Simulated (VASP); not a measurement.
# Si18N24F (a cell with a defect) in VASP: single point with PBEsol

Aim: the single point of Si18N24F (a cell with a defect) with PBEsol.

Program: VASP 6.6.1. These are calculated values, not measurements. Logs are shortened: lines on timing, memory, paths and dates and some standing lists are left out, and cuts for length are marked.

### Step 1. The cell of the first run

The cell holds a defect, 43 atoms: a = 7.625 Å, b = 7.625 Å, c = 8.731 Å, α = 90.00°, β = 90.00°, γ = 120.00°.

### Step 2. Single point, PBEsol

The input, INCAR:

```
SYSTEM = Si18N24F
PREC = Accurate
ENCUT = 520
EDIFF = 1E-6
ISMEAR = -1
SIGMA = 0.05
LREAL = Auto
LASPH = .TRUE.
NELM = 120
ALGO = Normal
ISIF = 2
LWAVE = .FALSE.
LCHARG = .TRUE.
GGA = PS
LELF = .TRUE.
LVHAR = .TRUE.
NBANDS = 126
NELECT = 198.0
ISYM = 0
GGA_COMPAT = .FALSE.
```

The input, KPOINTS:

```
Automatic mesh
0
Gamma
  1 1 1
  0.25 0.25 0.25
```

The input, POSCAR:

```
Si18N24F
1.0
    7.6247150000      0.0000000000      0.0000000000
   -3.8123570000      6.6031970000      0.0000000000
    0.0000000000      0.0000000000      8.7312990000
Si N F
18 24 1
Direct
    0.1719290000      0.7692630000      0.0845540000
    0.1727650000      0.7615480000      0.4183390000
    0.1718840000      0.7691660000      0.7515080000
    0.2340740000      0.4064100000      0.0834530000
    0.2089530000      0.3625390000      0.4166780000
    0.2340310000      0.4057210000      0.7499620000
    0.5954040000      0.8290160000      0.0840560000
    0.5881280000      0.8200050000      0.4174010000
    0.5951330000      0.8286810000      0.7511560000
    0.8229070000      0.2327500000      0.2490370000
    0.8235910000      0.2323960000      0.5855660000
    0.8297450000      0.2340260000      0.9171850000
    0.7682710000      0.5969170000      0.2509140000
    0.7692640000      0.5985250000      0.5847880000
    0.7691190000      0.5975800000      0.9176090000
    0.4085210000      0.1742950000      0.2484200000
    0.4081820000      0.1737050000      0.5856250000
    0.4074110000      0.1753140000      0.9171510000
    0.3330490000      0.6679110000      0.0836810000
    0.3253980000      0.6493480000      0.4188660000
    0.3325990000      0.6672340000      0.7519440000
    0.6670450000      0.3362550000      0.2453630000
    0.6681020000      0.3368110000      0.5893280000
    0.6695070000      0.3362180000      0.9164110000
    0.3318310000      0.0306540000      0.0827900000
    0.3463580000      0.0288040000      0.4171960000
    0.3325530000      0.0305300000      0.7516770000
    0.9721140000      0.2986880000      0.0846860000
    0.9612280000      0.3223460000      0.4176150000
    0.9721290000      0.2985100000      0.7497190000
    0.7020410000      0.6744360000      0.0838840000
    0.6980310000      0.6681500000      0.4177790000
    0.7013710000      0.6741260000      0.7515240000
    0.6635050000      0.9695460000      0.2516250000
    0.6633330000      0.9694030000      0.5829820000
    0.6676770000      0.9723360000      0.9172980000
    0.0300670000      0.7011220000      0.2512740000
    0.0301140000      0.7021180000      0.5851620000
    0.0293640000      0.6998900000      0.9180590000
    0.3165760000      0.3423260000      0.2458480000
    0.3146700000      0.3397350000      0.5874590000
    0.3044480000      0.3336470000      0.9168210000
    0.0565450000      0.0820800000      0.4131390000
```

Potentials or basis: VASP PAW PBE potentials, release 64 (Si, N, F).

Started as:

```sh
cat potpaw_PBE.64/Si/POTCAR potpaw_PBE.64/N/POTCAR potpaw_PBE.64/F/POTCAR > POTCAR
mpirun -np 1 vasp_std > vasp.out
```

OUTCAR:

```text
SYSTEM = Si18N24F
   PREC = Accurate
   ENCUT = 520
   EDIFF = 1E-6
   ISMEAR = -1
   LREAL = Auto
   LASPH = .TRUE.
   NELM = 120
   ISIF = 2
   GGA = PS
   NELECT = 198.0
   ISYM = 0

 ion  position               nearest neighbor table
   1  0.172  0.769  0.085-  37 1.73  39 1.73  25 1.74  19 1.75   3 2.91   2 2.92   7 3.03   4 3.03
                            15 3.04  13 3.04  16 3.04  18 3.06
   2  0.173  0.762  0.418-  38 1.74  37 1.74  20 1.76  26 1.79   3 2.91   1 2.92   8 2.97  14 3.05
                            13 3.06  17 3.10  16 3.11
   3  0.172  0.769  0.752-  38 1.73  39 1.73  27 1.74  21 1.75   1 2.91   2 2.91   9 3.03   6 3.04
                            15 3.04  14 3.04  17 3.05  18 3.06
   4  0.234  0.406  0.083-  40 1.72  42 1.73  28 1.74  19 1.74   6 2.91   5 2.92   7 3.02   1 3.03
                            12 3.05  18 3.05  16 3.05  10 3.09
   5  0.209  0.363  0.417-  41 1.74  40 1.75  29 1.76  43 1.85  20 1.91   4 2.92   6 2.92  16 2.95
                            17 2.96  10 2.98  11 2.98
   6  0.234  0.406  0.750-  41 1.72  42 1.73  30 1.74  21 1.74   4 2.91   5 2.92   9 3.02   3 3.04
                            18 3.05  17 3.05  12 3.05  11 3.08
   7  0.595  0.829  0.084-  34 1.73  31 1.73  36 1.74  19 1.75   9 2.91   8 2.91   4 3.02   1 3.03
                            10 3.04  15 3.05  13 3.05  12 3.06
   8  0.588  0.820  0.417-  32 1.74  35 1.75  34 1.75  20 1.76   7 2.91   9 2.91   2 2.97  14 3.04
                            13 3.04  11 3.10  10 3.10
   9  0.595  0.829  0.751-  33 1.73  36 1.73  35 1.74  21 1.75   7 2.91   8 2.91   6 3.02   3 3.03
                            11 3.04  14 3.05  15 3.05  12 3.05
  10  0.823  0.233  0.249-  22 1.72  29 1.74  28 1.74  34 1.75  12 2.90  11 2.94  16 2.96   5 2.98
                            13 3.01   7 3.04   4 3.09   8 3.10
  11  0.824  0.232  0.586-  23 1.73  29 1.73  30 1.74  35 1.75  12 2.90  10 2.94  17 2.97   5 2.98
                            14 3.02   9 3.04   6 3.08   8 3.10
  12  0.830  0.234  0.917-  30 1.74  28 1.74  36 1.74  24 1.75  11 2.90  10 2.90  18 3.02  15 3.03
                             4 3.05   6 3.05   9 3.05   7 3.06
  13  0.768  0.597  0.251-  32 1.73  22 1.74  31 1.74  37 1.74  15 2.91  14 2.92  10 3.01  16 3.01
                             8 3.04   1 3.04   7 3.05   2 3.06
  14  0.769  0.599  0.585-  32 1.73  38 1.73  33 1.74  23 1.74  15 2.91  13 2.92  11 3.02  17 3.03
                             8 3.04   3 3.04   9 3.05   2 3.05
  15  0.769  0.598  0.918-  39 1.73  33 1.74  31 1.74  24 1.74  14 2.91  13 2.91  18 3.02  12 3.03
                             3 3.04   1 3.04   9 3.05   7 3.05
  16  0.409  0.174  0.248-  22 1.73  25 1.73  40 1.74  26 1.76  18 2.89  17 2.94   5 2.95  10 2.96
                            13 3.01   1 3.04   4 3.05   2 3.11
  17  0.408  0.174  0.586-  27 1.73  23 1.74  41 1.74  26 1.76  18 2.89  16 2.94   5 2.96  11 2.97
                            14 3.03   6 3.05   3 3.05   2 3.10
  18  0.407  0.175  0.917-  27 1.73  25 1.73  42 1.74  24 1.75  16 2.89  17 2.89  15 3.02  12 3.02
                             6 3.05   4 3.05   3 3.06   1 3.06
  19  0.333  0.668  0.084-   4 1.74   7 1.75   1 1.75
  20  0.325  0.649  0.419-   2 1.76   8 1.76   5 1.91
  21  0.333  0.667  0.752-   6 1.74   3 1.75   9 1.75
  22  0.667  0.336  0.245-  10 1.72  16 1.73  13 1.74
  23  0.668  0.337  0.589-  11 1.73  17 1.74  14 1.74
  24  0.670  0.336  0.916-  15 1.74  18 1.75  12 1.75
[... 16 lines left out ...]
  41  0.315  0.340  0.587-   6 1.72  17 1.74   5 1.74
  42  0.304  0.334  0.917-   6 1.73   4 1.73  18 1.74
  43  0.057  0.082  0.413-   5 1.85

IMPORTANT INFORMATION: All symmetrisations will be switched off!
NOSYMM: (Re-)initialisation of all symmetry stuff for point group C_1.

----------------------------------------------------------------------------------------

                                     Primitive cell

  volume of cell :     439.5990

  direct lattice vectors                    reciprocal lattice vectors
     7.624715000  0.000000000  0.000000000     0.131152443  0.075720887  0.000000000
    -3.812357000  6.603197000  0.000000000     0.000000000  0.151441794  0.000000000
     0.000000000  0.000000000  8.731299000     0.000000000  0.000000000  0.114530495

  length of vectors
     7.624715000  7.624714848  8.731299000     0.151441791  0.151441794  0.114530495

  position of ions in fractional coordinates (direct lattice)
     0.171929000  0.769263000  0.084554000
     0.172765000  0.761548000  0.418339000
     0.171884000  0.769166000  0.751508000
     0.234074000  0.406410000  0.083453000
     0.208953000  0.362539000  0.416678000
     0.234031000  0.405721000  0.749962000
[... 35 lines left out ...]
     0.304448000  0.333647000  0.916821000
     0.056545000  0.082080000  0.413139000

  ion indices of the primitive-cell ions
   primitive index   ion index
                 1           1
                 2           2
                 3           3
                 4           4
                 5           5
                 6           6
[... 35 lines left out ...]
                42          42
                43          43

----------------------------------------------------------------------------------------

 KPOINTS: Automatic mesh

Automatic generation of k-mesh.
 Grid dimensions read from file:
 generate k-points for:    1    1    1

 Generating k-lattice:

  Cartesian coordinates                     Fractional coordinates (reciprocal lattice)
     0.131152443  0.075720887  0.000000000     1.000000000 -0.000000000  0.000000000
     0.000000000  0.151441794  0.000000000     0.000000000  1.000000000  0.000000000
     0.000000000  0.000000000  0.114530495     0.000000000  0.000000000  1.000000000

  Length of vectors
     0.151441791  0.151441794  0.114530495

  Shift w.r.t. Gamma in fractional coordinates (k-lattice)
     0.250000000  0.250000000  0.250000000

 Subroutine IBZKPT returns following result:
 ===========================================

 Found      6 irreducible k-points:

 Following reciprocal coordinates:
            Coordinates               Weight
  0.250000  0.250000  0.250000      2.000000
 -0.250000  0.500000  0.250000      2.000000
  0.500000  0.250000  0.250000      2.000000
 -0.250000 -0.250000  0.250000      2.000000
  0.250000  0.500000  0.250000      2.000000
  0.500000 -0.250000  0.250000      2.000000
   k-points           NKPTS =      6   k-points in BZ     NKDIM =      6   number of bands    NBANDS=    126
   number of dos      NEDOS =    301   number of ions     NIONS =     43
   total plane-waves  NPLWV = 252000
   dimension x,y,z NGX =    60 NGY =   60 NGZ =   70
   dimension x,y,z NGXF=   120 NGYF=  120 NGZF=  140
   ions per type =              18  24   1
   NGX,Y,Z   is equivalent  to a cutoff of  13.08, 13.08, 13.33 a.u.
   NGXF,Y,Z  is equivalent  to a cutoff of  26.16, 26.16, 26.66 a.u.
 SYSTEM =  Si18N24F
   PREC   = accura    normal or accurate (medium, high low for compatibility)
   ISTART =      0    job   : 0-new  1-cont  2-samecut
   ICHARG =      2    charge: 1-file 2-atom 10-const
   ISPIN  =      1    spin polarized calculation?
   LNONCOLLINEAR =      F non collinear calculations
   LSORBIT =      F    spin-orbit coupling
   LASPH  =      T    aspherical Exc in radial PAW
   ENCUT  =  520.0 eV  38.22 Ry    6.18 a.u.  14.18 14.18 16.23*2*pi/ulx,y,z
   NELM   =    120;   NELMIN=  2; NELMDL= -5     # of ELM steps
   EDIFF  = 0.1E-05   stopping-criterion for ELM
   LREAL  =      T    real-space projection
   EDIFFG = 0.1E-04   stopping-criterion for IOM
   NSW    =      0    number of steps for IOM
   IBRION =     -1    ionic relax: 0-MD 1-quasi-New 2-CG
   NFREE  =      0    steps in history (QN), initial steepest desc. (CG)
   ISIF   =      2    stress and relaxation
   ISYM   =      0    0-nonsym 1-usesym 2-fastsym
   POTIM  = 0.5000    time-step for ionic-motion
   TEBEG  =    0.0;   TEEND  =   0.0 temperature during run
   PSTRESS=    0.0 pullay stress
   NELECT =     198.0000    total number of electrons
   NUPDOWN=      -1.0000    fix difference up-down
   EMIN   =  10.00;   EMAX   =-10.00  energy-range for DOS
   EFERMI =   0.00;   METHOD = LEGACY
   ISMEAR =    -1;   SIGMA  =   0.05  broadening in eV -4-tet -1-fermi 0-gaus
   EFERMI_NEDOS =   21; number of points for ismear=-14 and -15
   IALGO  =     38    algorithm
   IMIX   =      4    mixing-type and parameters
     AMIX     =   0.40;   BMIX     =  1.00
     AMIX_MAG =   1.60;   BMIX_MAG =  1.00
  volume/ion in A,a.u.               =      10.22        68.99
  Fermi-wavevector in a.u.,A,eV,Ry     =   1.254905  2.371427 21.426285  1.574788
  Thomas-Fermi vector in A             =   2.388688
   LORBIT       =      0    0 simple, 1 ext, 2 COOP (PROOUT), +10 PAW based schemes
   GGA     = PS    functional components
   LHFCALC =     F    Hartree Fock is set to
   AEXX    =    0.0000 exact exchange contribution
   IVDW    =     0    specifies the selected vdW correction
   LEPSILON=     F    determine dielectric tensor
   LRPA    =     F    only Hartree local field effects (RPA)
 non-spin polarized calculation
  energy-cutoff  :      520.00
  volume of cell :      439.60
 maximum number of plane-waves:     11845
 NGX is ok and might be reduce to    60
   NGX = 29   NGY = 29   NGZ = 33

 number of electron     197.9999995 magnetization

 Free energy of the ion-electron system (eV)
  ---------------------------------------------------
  ext. energy  EPLUGINS =         0.00000000
  ---------------------------------------------------
  free energy    TOTEN  =      -369.60540203 eV

  energy without entropy =     -369.46759838  energy(sigma->0) =     -369.53650020

 E-fermi :   6.2338     XC(G=0): -11.1088

 val. band max:        6.1931821786   @ k =   0.2500   0.5000   0.2500
 cond. band min:       6.2439256055   @ k =  -0.2500  -0.2500   0.2500
 fundamental gap:      0.0507434269
 Fermi energy:         6.2338259286

 k-point     1 :       0.2500    0.2500    0.2500
  band No.  band energies     occupation
      1     -15.4705      2.00000
      2     -10.9942      2.00000
      3     -10.5881      2.00000
      4     -10.3957      2.00000
      5     -10.3439      2.00000
      6      -9.9977      2.00000
[... 103 lines left out ...]
    110      12.4978      0.00000
    111      12.5995      0.00000
[... 568 lines left out ...]
    110      12.4602      0.00000
    111      12.5068      0.00000
 [bands above 111 left out]

------------------------ aborting loop because EDIFF is reached ----------------------------------------

  FORCE on cell =-STRESS in cart. coord.  units (eV):
  Direction    XX          YY          ZZ          XY          YZ          ZX
  --------------------------------------------------------------------------------------
  -------------------------------------------------------------------------------------
  Total       -0.1173093    -13.6425349    -10.1378518     -0.1047635      0.2393790      0.0662995
  in kB       -0.4275493    -49.7220386    -36.9487534     -0.3818246      0.8724488      0.2416373
  external PRESSURE =     -29.0327804 kB  Pullay stress =       0.0000000 kB

 VOLUME and BASIS-vectors are now :
 -----------------------------------------------------------------------------
  energy-cutoff  :      520.00
  volume of cell :      439.60
      direct lattice vectors                 reciprocal lattice vectors
     7.624715000  0.000000000  0.000000000     0.131152443  0.075720887  0.000000000
    -3.812357000  6.603197000  0.000000000     0.000000000  0.151441794  0.000000000
     0.000000000  0.000000000  8.731299000     0.000000000  0.000000000  0.114530495

 POSITION                                       TOTAL-FORCE (eV/Angst)
 -----------------------------------------------------------------------------------
     -1.62180      5.07960      0.73827         0.255152      0.139547     -0.101402
     -1.58601      5.02865      3.65264         0.274702      0.086243     -0.066933
     -1.62177      5.07895      6.56164         0.287334      0.170851      0.124543
      0.23537      2.68361      0.72865         0.191082      0.107443     -0.001844
      0.21108      2.39392      3.63814         0.206665      0.163259     -0.002108
      0.23767      2.67906      6.54814         0.155198      0.095385      0.046865
[... 35 lines left out ...]
      1.04935      2.20314      8.00504        -0.063049     -0.011205      0.019367
      0.11822      0.54199      3.60724        -0.035011      0.072258      0.045979
 -----------------------------------------------------------------------------------
    total drift:                               -0.007797     -0.002982      0.005553

  FREE ENERGIE OF THE ION-ELECTRON SYSTEM (eV)
  ---------------------------------------------------
  free  energy   TOTEN  =      -369.6054020314 eV

  energy  without entropy=     -369.4675983753  energy(sigma->0) =     -369.53650020
```

Wall time 28 min (1 thread of Intel Xeon 8259CL, shared host); peak memory 0.66 GiB.

What came out:

```
Free energy   : -369.6054 eV
Largest force : 0.357 eV/Å
```

Forces on the atoms (eV/Å):
```
Si   0.255  0.140 -0.101
Si   0.275  0.086 -0.067
Si   0.287  0.171  0.125
Si   0.191  0.107 -0.002
Si   0.207  0.163 -0.002
Si   0.155  0.095  0.047
Si  -0.078 -0.081 -0.078
Si  -0.111  0.006  0.018
Si  -0.133 -0.031 -0.035
Si  -0.033 -0.141 -0.007
Si  -0.199 -0.142  0.069
Si  -0.091 -0.144 -0.015
Si  -0.222  0.011 -0.049
Si  -0.250 -0.213  0.005
Si  -0.177 -0.026  0.013
Si  -0.099 -0.003 -0.008
Si   0.097  0.097  0.090
Si   0.018  0.035 -0.020
N   -0.092  0.075  0.031
N    0.007  0.064 -0.065
N   -0.065  0.100 -0.089
N    0.148 -0.023 -0.014
N   -0.014 -0.052  0.009
N    0.020 -0.069  0.050
N   -0.047 -0.200  0.030
N   -0.088 -0.220 -0.018
N   -0.068 -0.232 -0.004
N   -0.140 -0.015  0.034
N   -0.157  0.027 -0.098
N   -0.083 -0.005  0.007
N    0.063 -0.004  0.016
N    0.126  0.025 -0.023
N    0.086  0.011 -0.009
N    0.037  0.149  0.097
N    0.074  0.132 -0.001
N    0.065  0.136  0.054
N    0.086 -0.009  0.033
N    0.132  0.021 -0.093
N    0.073  0.007 -0.038
N   -0.039 -0.064  0.024
N   -0.116 -0.046  0.021
N   -0.063 -0.011  0.019
F   -0.035  0.072  0.046
```

Caveat: the cell carries a net charge on a neutralising background, which shifts energy and pressure; the cell is charged against a uniform background, so pressure and absolute levels hang on convention; the PAW data sets were made with another functional, which shifts forces and pressure a little.
